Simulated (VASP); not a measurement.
Runs of VASP 6.6.1 on SiRu. The structure is that of space group Pm-3m (No. 221), or close to it. The cells are those of the table. 

| cell | gap on the mesh (eV) | pressure (GPa) |
| --- | --- | --- |
| a = 2.857 Å, 2 atoms | none | (b) |
| a = 2.916 Å, 2 atoms | none | -1.7 |
| a = 2.945 Å, 2 atoms | none | -9.1 |
| a = 2.887 Å, 2 atoms | none | 7.2 |
| a = 2.973 Å, 2 atoms | none | (a) |

Alike in all rows: task single point; level PBEsol; potentials or basis VASP PAW PBE potentials, release 64 (Ru_pv, Si); no spin polarisation; k mesh 14 × 14 × 14; cutoff (eV) 500; smearing fermi-dirac 0.02 eV.

Estimate the missing entries.

(a) -15.4; (b) 17.7.

Caveats: the PAW data sets were made with another functional, which shifts forces and pressure a little; the cell stands under pressure (at least some runs); the cell stands under tension (at least some runs).

A k mesh can miss the band edges, and the runs leave out spin-orbit coupling on Ru.

A gap of «none» marks levels without a gap at the run's occupations.

Run times: 5 timed runs behind this (PBEsol single point; inputs of 2 atoms) took 12 to 14 s of wall time each (median 14 s), on one MPI rank of Intel Xeon 6975P-C (Granite Rapids). Launch command: `mpirun -np 1 vasp_std > vasp.out`. The hosts were shared, so the times are rough.
